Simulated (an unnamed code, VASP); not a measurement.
# Two plane-wave programs on Si2Mo

```
Si Mo
1.0
    -1.60213    1.60213    3.90810
     1.60213   -1.60213    3.90810
     1.60213    1.60213   -3.90810
Si Mo
2 1
Direct
  0.66457 0.66457 0.00000
  0.33543 0.33543 0.00000
  0.00000 0.00000 0.00000
```

Alike in both runs: task relaxation of cell and atoms; functional PBE; k mesh 17 × 17 × 17; occupations methfessel-paxton of order 1, width 0.1 eV; no spin polarisation.

|  | VASP | unnamed code |
| --- | --- | --- |
| version | VASP 6.6.1 | unnamed code |
| potentials or method | VASP PAW PBE potentials, release 64 (Si, Mo_sv) | plane-wave PAW DFT |
| plane-wave cutoff (eV) | 500 | 420 |
| valence electrons in the cell | 22 | 22 |

```tsv
	VASP	unnamed code	unnamed code less VASP
relaxed volume (Å³/atom)	13.59	13.58	-0.010
relaxed length of the cell vector where the two differ most in proportion (Å)	4.548	4.547	-0.0010
```

Time and hardware:

- unnamed code: 12 s of wall time on 4 threads of an Intel Xeon Platinum 8175M (Skylake/Cascade Lake), started by `dft run input.yaml --threads 4 --pin off --max-ram 9420MiB --backend cpu --events-out ev --progress --plain --runs-dir out`.

Each run was timed once on a host shared with other jobs, which can slow it. The unnamed code's time covers its whole relaxation, of 5 steps. The unnamed code was a development build. These times show the scale of the cost.
